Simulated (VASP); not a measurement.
# Se (Im-3m) in VASP: notebook, part 3 of 3

VASP 6.6.1. Earlier steps stand in the parts before.

## Step 4: Single point, PBEsol

This run uses another cell than the first one, of 10.63 Å³/atom.

File INCAR:

```
SYSTEM = Se
ALGO = Normal
EDIFF = 1E-6
ENCUT = 500
GGA = PS
GGA_COMPAT = .False.
ISIF = 2
ISMEAR = 0
LASPH = .True.
LCHARG = .False.
LREAL = .False.
LWAVE = .False.
NBANDS = 9
NELM = 120
PREC = Accurate
SIGMA = 0.1
```

File KPOINTS:

```
k-points
0
Gamma
  20 20 20
  0 0 0
```

File POSCAR:

```
Se
1.0
   -1.3852623849      1.3852623849      1.3852623849
    1.3852623849     -1.3852623849      1.3852623849
    1.3852623849      1.3852623849     -1.3852623849
Se
1
Direct
    0.0000000000      0.0000000000      0.0000000000
```

Potentials or basis: VASP PAW PBE potentials, release 64 (Se).

Run with:

```sh
> cat potpaw_PBE.64/Se/POTCAR > POTCAR
> mpirun -np 1 vasp_std > vasp.out
```

OUTCAR:

```text
SYSTEM = Se
   EDIFF = 1E-6
   ENCUT = 500
   GGA = PS
   ISIF = 2
   ISMEAR = 0
   LASPH = .True.
   LREAL = .False.
   NELM = 120
   PREC = Accurate

 ion  position               nearest neighbor table
   1  0.000  0.000  0.000-

  LATTYP: Found a body centered cubic cell.
 ALAT       =     2.7705247698

  Lattice vectors:

 A1 = (  -1.3852623849,   1.3852623849,   1.3852623849)
 A2 = (   1.3852623849,  -1.3852623849,   1.3852623849)
 A3 = (   1.3852623849,   1.3852623849,  -1.3852623849)

Analysis of symmetry for initial positions (statically):
=====================================================================
 Subroutine PRICEL returns:
 Original cell was already a primitive cell.

 Routine SETGRP: Setting up the symmetry group for a
 body centered cubic supercell.

 Subroutine GETGRP returns: Found 48 space group operations
 (whereof 48 operations were pure point group operations)
 out of a pool of 48 trial point group operations.

The static configuration has the point symmetry O_h .

Analysis of symmetry for dynamics (positions and initial velocities):
=====================================================================
 Subroutine PRICEL returns:
 Original cell was already a primitive cell.

 Routine SETGRP: Setting up the symmetry group for a
 body centered cubic supercell.

 Subroutine GETGRP returns: Found 48 space group operations
 (whereof 48 operations were pure point group operations)
 out of a pool of 48 trial point group operations.

The dynamic configuration has the point symmetry O_h .

 Subroutine INISYM returns: Found 48 space group operations
 (whereof 48 operations are pure point group operations),
 and found     1 'primitive' translations

----------------------------------------------------------------------------------------

                                     Primitive cell

  volume of cell :      10.6330

  direct lattice vectors                    reciprocal lattice vectors
    -1.385262385  1.385262385  1.385262385     0.000000000  0.360942451  0.360942451
     1.385262385 -1.385262385  1.385262385     0.360942451  0.000000000  0.360942451
     1.385262385  1.385262385 -1.385262385     0.360942451  0.360942451  0.000000000

  length of vectors
     2.399344832  2.399344832  2.399344832     0.510449709  0.510449709  0.510449709

  position of ions in fractional coordinates (direct lattice)
     0.000000000  0.000000000  0.000000000

  ion indices of the primitive-cell ions
   primitive index   ion index
                 1           1

----------------------------------------------------------------------------------------

 KPOINTS: k-points

Automatic generation of k-mesh.
 Grid dimensions read from file:
 generate k-points for:   20   20   20

 Generating k-lattice:

  Cartesian coordinates                     Fractional coordinates (reciprocal lattice)
     0.000000000  0.018047123  0.018047123     0.050000000  0.000000000  0.000000000
     0.018047123  0.000000000  0.018047123     0.000000000  0.050000000  0.000000000
     0.018047123  0.018047123  0.000000000     0.000000000  0.000000000  0.050000000

  Length of vectors
     0.025522485  0.025522485  0.025522485

  Shift w.r.t. Gamma in fractional coordinates (k-lattice)
     0.000000000  0.000000000  0.000000000

 Subroutine IBZKPT returns following result:
 ===========================================

 Found    256 irreducible k-points:

 Following reciprocal coordinates:
            Coordinates               Weight
  0.000000  0.000000  0.000000      1.000000
  0.050000  0.000000  0.000000     12.000000
  0.100000  0.000000  0.000000     12.000000
  0.150000  0.000000  0.000000     12.000000
  0.200000  0.000000  0.000000     12.000000
  0.250000  0.000000  0.000000     12.000000
[... 16 lines left out ...]
  0.200000  0.100000 -0.000000     48.000000
  0.250000  0.100000  0.000000     48.000000
 [... further k-points ...]
   k-points           NKPTS =    256   k-points in BZ     NKDIM =    256   number of bands    NBANDS=      9
   number of dos      NEDOS =    301   number of ions     NIONS =      1
   total plane-waves  NPLWV =   5832
   dimension x,y,z NGX =    18 NGY =   18 NGZ =   18
   dimension x,y,z NGXF=    36 NGYF=   36 NGZF=   36
   ions per type =               1
   NGX,Y,Z   is equivalent  to a cutoff of  12.47, 12.47, 12.47 a.u.
   NGXF,Y,Z  is equivalent  to a cutoff of  24.94, 24.94, 24.94 a.u.
 SYSTEM =  Se
   PREC   = accura    normal or accurate (medium, high low for compatibility)
   ISTART =      0    job   : 0-new  1-cont  2-samecut
   ICHARG =      2    charge: 1-file 2-atom 10-const
   ISPIN  =      1    spin polarized calculation?
   LNONCOLLINEAR =      F non collinear calculations
   LSORBIT =      F    spin-orbit coupling
   LASPH  =      T    aspherical Exc in radial PAW
   ENCUT  =  500.0 eV  36.75 Ry    6.06 a.u.   4.37  4.37  4.37*2*pi/ulx,y,z
   NELM   =    120;   NELMIN=  2; NELMDL= -5     # of ELM steps
   EDIFF  = 0.1E-05   stopping-criterion for ELM
   LREAL  =      F    real-space projection
   EDIFFG = 0.1E-04   stopping-criterion for IOM
   NSW    =      0    number of steps for IOM
   IBRION =     -1    ionic relax: 0-MD 1-quasi-New 2-CG
   NFREE  =      0    steps in history (QN), initial steepest desc. (CG)
   ISIF   =      2    stress and relaxation
   ISYM   =      2    0-nonsym 1-usesym 2-fastsym
   POTIM  = 0.5000    time-step for ionic-motion
   TEBEG  =    0.0;   TEEND  =   0.0 temperature during run
   PSTRESS=    0.0 pullay stress
   NELECT =       6.0000    total number of electrons
   NUPDOWN=      -1.0000    fix difference up-down
   EMIN   =  10.00;   EMAX   =-10.00  energy-range for DOS
   EFERMI =   0.00;   METHOD = LEGACY
   ISMEAR =     0;   SIGMA  =   0.10  broadening in eV -4-tet -1-fermi 0-gaus
   EFERMI_NEDOS =   21; number of points for ismear=-14 and -15
   IALGO  =     38    algorithm
   IMIX   =      4    mixing-type and parameters
     AMIX     =   0.40;   BMIX     =  1.00
     AMIX_MAG =   1.60;   BMIX_MAG =  1.00
  volume/ion in A,a.u.               =      10.63        71.76
  Fermi-wavevector in a.u.,A,eV,Ry     =   1.352820  2.556458 24.900305  1.830121
  Thomas-Fermi vector in A             =   2.480127
   LORBIT       =      0    0 simple, 1 ext, 2 COOP (PROOUT), +10 PAW based schemes
   GGA     = PS    functional components
   LHFCALC =     F    Hartree Fock is set to
   AEXX    =    0.0000 exact exchange contribution
   IVDW    =     0    specifies the selected vdW correction
   LEPSILON=     F    determine dielectric tensor
   LRPA    =     F    only Hartree local field effects (RPA)
 non-spin polarized calculation
 Gauss-broadening in eV      SIGMA  =   0.10
  energy-cutoff  :      500.00
  volume of cell :       10.63
 maximum number of plane-waves:       279
 NGX is ok and might be reduce to    18

 number of electron       6.0000001 magnetization

 Free energy of the ion-electron system (eV)
  ---------------------------------------------------
  ext. energy  EPLUGINS =         0.00000000
  ---------------------------------------------------
  free energy    TOTEN  =        -0.36525854 eV

  energy without entropy =       -0.36310996  energy(sigma->0) =       -0.36418425

 E-fermi :  16.0959     XC(G=0): -13.8309

 val. band max:       16.0932757139   @ k =   0.5000   0.5000   0.2000
 cond. band min:      16.1034948128   @ k =  -0.2000   0.2000   0.1000
 fundamental gap:      0.0102190989
 Fermi energy:        16.0959365101

 k-point     1 :       0.0000    0.0000    0.0000
  band No.  band energies     occupation
      1      -8.6798      2.00000
      2      24.1409      0.00000
      3      24.1409      0.00000
      4      24.1409      0.00000
      5      30.2939      0.00000
      6      30.2939      0.00000
      7      30.2939      0.00000
      8      34.0798      0.00000
      9      34.0798      0.00000

 k-point     2 :       0.0500    0.0000    0.0000
  band No.  band energies     occupation
      1      -8.5819      2.00000
      2      23.2991      0.00000
      3      23.6588      0.00000
      4      24.0279      0.00000
      5      29.7097      0.00000
      6      30.1032      0.00000
      7      30.9346      0.00000
      8      32.6414      0.00000
      9      33.1579      0.00000
[... 253 lines left out ...]
 k-point    24 :       0.2500    0.1000    0.0000
  band No.  band energies     occupation
      1      -4.8727      2.00000
      2      10.6598      2.00000
      3      16.1393      0.53942
      4      19.8446      0.00000
      5      25.9489      0.00000
      6      28.1782      0.00000
      7      32.2820      0.00000
      8      38.1430      0.00000
      9      40.3244      0.00000

 [... further k-points ...]
[... 5 lines left out ...]
  --------------------------------------------------------------------------------------
  -------------------------------------------------------------------------------------
  Total       12.6753833     12.6753833     12.6753833     -0.0000000      0.0000000      0.0000000
  in kB     1909.9217195   1909.9217195   1909.9217195     -0.0000000      0.0000000      0.0000000
  external PRESSURE =    1909.9217195 kB  Pullay stress =       0.0000000 kB

 VOLUME and BASIS-vectors are now :
 -----------------------------------------------------------------------------
  energy-cutoff  :      500.00
  volume of cell :       10.63
      direct lattice vectors                 reciprocal lattice vectors
    -1.385262385  1.385262385  1.385262385     0.000000000  0.360942451  0.360942451
     1.385262385 -1.385262385  1.385262385     0.360942451  0.000000000  0.360942451
     1.385262385  1.385262385 -1.385262385     0.360942451  0.360942451  0.000000000

 POSITION                                       TOTAL-FORCE (eV/Angst)
 -----------------------------------------------------------------------------------
      0.00000      0.00000      0.00000        -0.000000      0.000000     -0.000000
 -----------------------------------------------------------------------------------
    total drift:                                0.000000      0.000000      0.000000

  FREE ENERGIE OF THE ION-ELECTRON SYSTEM (eV)
  ---------------------------------------------------
  free  energy   TOTEN  =        -0.3652585389 eV

  energy  without entropy=       -0.3631099612  energy(sigma->0) =       -0.36418425
```

Wall time 13 s (1 thread of Intel Xeon 8259CL, shared host); peak memory 0.14 GiB.

Results:

```
Free energy            : -0.3653 eV
Pressure               : 191.0 GPa
Band gap on the k mesh : zero (bands 3 and 4 overlap by 16.90 eV)
```

Caveat: the cell stands under pressure; the PAW data sets were made with another functional, which shifts forces and pressure a little.

## Step 5: Single point, PBEsol

This run uses another cell than the first one, of 11.77 Å³/atom.

File INCAR:

```
SYSTEM = Se
  PREC = Accurate
  ENCUT = 500
  EDIFF = 1E-6
  ISMEAR = 0
  SIGMA = 0.1
  LREAL = .False.
  LASPH = .True.
  NELM = 120
  ALGO = Normal
  ISIF = 2
  LWAVE = .False.
  LCHARG = .True.
  GGA = PS
  LELF = .True.
  LVHAR = .True.
  NBANDS = 9
  GGA_COMPAT = .False.
```

File KPOINTS:

```
Automatic mesh
0
Gamma
  20 20 20
  0 0 0
```

File POSCAR:

```
Se
1.0
   -1.4327847980      1.4327847980      1.4327847980
    1.4327847980     -1.4327847980      1.4327847980
    1.4327847980      1.4327847980     -1.4327847980
Se
1
Direct
    0.0000000000      0.0000000000      0.0000000000
```

Run with:

```sh
> cat potpaw_PBE.64/Se/POTCAR > POTCAR
> mpirun -np 1 vasp_std > vasp.out
```

Wall time 14 s (1 thread of Intel Xeon 8259CL, shared host); peak memory 0.14 GiB.

It converged, with:

* Free energy: -1.4736 eV
* Pressure: 127.0 GPa
* Band gap on the k mesh: zero (bands 3 and 4 overlap by 14.80 eV)

Levels at points of the mesh, in eV from the Fermi level:
| k point | band 1 | band 2 | band 3 | band 4 | band 5 | band 6 | band 7 | band 8 |
| --- | --- | --- | --- | --- | --- | --- | --- | --- |
| (0.00, 0.00, 0.00) | -23.06 | 6.92 | 6.92 | 6.92 | 13.81 | 13.81 | 13.81 | 17.51 |
| (0.50, 0.00, 0.00) | -15.24 | -12.54 | 0.40 | 3.78 | 7.36 | 7.81 | 21.41 | 23.39 |
| (0.50, 0.50, 0.50) | -8.26 | -6.09 | -6.09 | -6.09 | 0.63 | 0.63 | 29.43 | 29.43 |

Caveat: the cell stands under pressure; the PAW data sets were made with another functional, which shifts forces and pressure a little.

## Step 6: Single point, PBEsol

This run uses another cell than the first one, of 13.21 Å³/atom.

File INCAR:

```
SYSTEM = Se
PREC     = Accurate       ! precision mode
ENCUT    = 500            ! plane-wave cutoff, eV
EDIFF    = 1E-6           ! SCF threshold, eV
ISMEAR   = 0              ! smearing method
SIGMA    = 0.1            ! smearing width, eV
LREAL    = .False.        ! projectors in reciprocal space
LASPH    = .True.         ! aspherical terms in the spheres
NELM     = 120            ! most SCF steps
ALGO     = Normal         ! electronic algorithm
ISIF     = 2              ! what is computed and relaxed
LWAVE    = .False.        ! write WAVECAR
LCHARG   = .False.        ! write CHGCAR
GGA      = PS             ! functional
NBANDS   = 9              ! bands
GGA_COMPAT= .False.
```

KPOINTS is that of step 5.

File POSCAR:

```
Se
1.0
   -1.4890405286      1.4890405286      1.4890405286
    1.4890405286     -1.4890405286      1.4890405286
    1.4890405286      1.4890405286     -1.4890405286
Se
1
Direct
    0.0000000000      0.0000000000      0.0000000000
```

Potentials or basis: VASP PAW PBE potentials, release 64 (Se).

Run with:

```sh
> cat potpaw_PBE.64/Se/POTCAR > POTCAR
> mpirun -np 1 vasp_std > vasp.out
```

Run time: 14 s. Hardware: 1 thread of Intel Xeon 8259CL, shared host; peak memory 0.14 GiB.

The run converged. Its results:

| Property | Result |
| --- | --- |
| Free energy | -2.3681 eV |
| Pressure | 76.1 GPa |
| Band gap on the k mesh | zero (bands 3 and 4 overlap by 12.66 eV) |

Levels at points of the mesh, in eV from the Fermi level:
| k point | band 1 | band 2 | band 3 | band 4 | band 5 | band 6 |
| --- | --- | --- | --- | --- | --- | --- |
| (0.00, 0.00, 0.00) | -21.24 | 5.85 | 5.85 | 5.85 | 13.47 | 13.47 |
| (0.50, 0.00, 0.00) | -14.52 | -11.05 | 0.30 | 3.45 | 7.49 | 7.60 |
| (0.50, 0.50, 0.50) | -8.88 | -5.36 | -5.36 | -5.36 | 1.49 | 1.49 |

Caveat: the cell stands under pressure; the PAW data sets were made with another functional, which shifts forces and pressure a little.

## Step 7: Overview

| cell | gap on the mesh (eV) | pressure (GPa) |
| --- | --- | --- |
| a = 2.337 Å, angles 109.5°, 1 atom | none | 255.2 |
| a = 2.399 Å, angles 109.5°, 1 atom | none | 191.0 |
| a = 2.482 Å, angles 109.5°, 1 atom | none | 127.0 |
| a = 2.579 Å, angles 109.5°, 1 atom | none | 76.1 |

Alike in all rows: task single point; level PBEsol; potentials or basis VASP PAW PBE potentials, release 64 (Se); no spin polarisation; k mesh 20 × 20 × 20; cutoff (eV) 500; smearing gaussian 0.1 eV.

Caveats: the cell stands under pressure; the PAW data sets were made with another functional, which shifts forces and pressure a little.

Absolute energies hang on the potentials; compare differences alone.

The gap in the log of VASP goes by the Fermi energy; the results here count the filled bands.